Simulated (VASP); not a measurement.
This VASP 6.6.1 run on SiO2 needs a look.

Contents of INCAR:

```
METAGGA = LAK ; ISMEAR = -5
SIGMA = 0.03 ; LWAVE = F
LCHARG = F ; ISIF = 2
PREC = Accurate ; LASPH = T
LREAL = F ; ALGO = Normal
EDIFF = 1E-6 ; NELM = 72
GGA_COMPAT = F ; ENCUT = 520
EFERMI = MIDGAP ; LMIXTAU = T
NBANDS = 30 ; ADDGRID = F
```

Contents of KPOINTS:

```
Automatic mesh
0
Gamma
  1 1 1
  0 0 0
```

POSCAR

```
SiO2
1.0
    4.2331690000      0.0000000000      0.0000000000
    0.0000000000      4.2331690000      0.0000000000
    0.0000000000      0.0000000000      2.7338974250
Si O
2 4
Direct
    0.0000000000      0.0000000000      0.0000000000
    0.5000000000      0.5000000000      0.5000000000
    0.8068390000      0.1931610000      0.5000000000
    0.3068390000      0.3068390000      0.0000000000
    0.1931610000      0.8068390000      0.5000000000
    0.6931610000      0.6931610000      0.0297011900
```

Potentials or basis: VASP PAW PBE potentials, release 64 (Si, O).

The run is started by

```console
$ cat potpaw_PBE.64/Si/POTCAR potpaw_PBE.64/O/POTCAR > POTCAR
$ mpirun -np 8 vasp_std > vasp.out
```

OUTCAR:

```text
METAGGA = LAK
   ISMEAR = -5
   ISIF = 2
   PREC = Accurate
   LASPH = T
   LREAL = F
   EDIFF = 1E-6
   NELM = 72
   ENCUT = 520
   EFERMI = MIDGAP

|       ---->  I REFUSE TO CONTINUE WITH THIS SICK JOB ... BYE!!! <----       |
|                                                                             |
 -----------------------------------------------------------------------------
```

On the terminal:

```text
POSCAR found type information on POSCAR SiO
 POSCAR found :  2 types and       6 ions
 scaLAPACK will be used
[... 49 lines left out ...]
1
1
1
```

Question: Diagnose the run.

Answer: The input was rejected before any iteration. The input holds a flaw that was put in on purpose: tetrahedra on too few k points (ISMEAR = -5; KPAR = left out; k = 1 × 1 × 1).
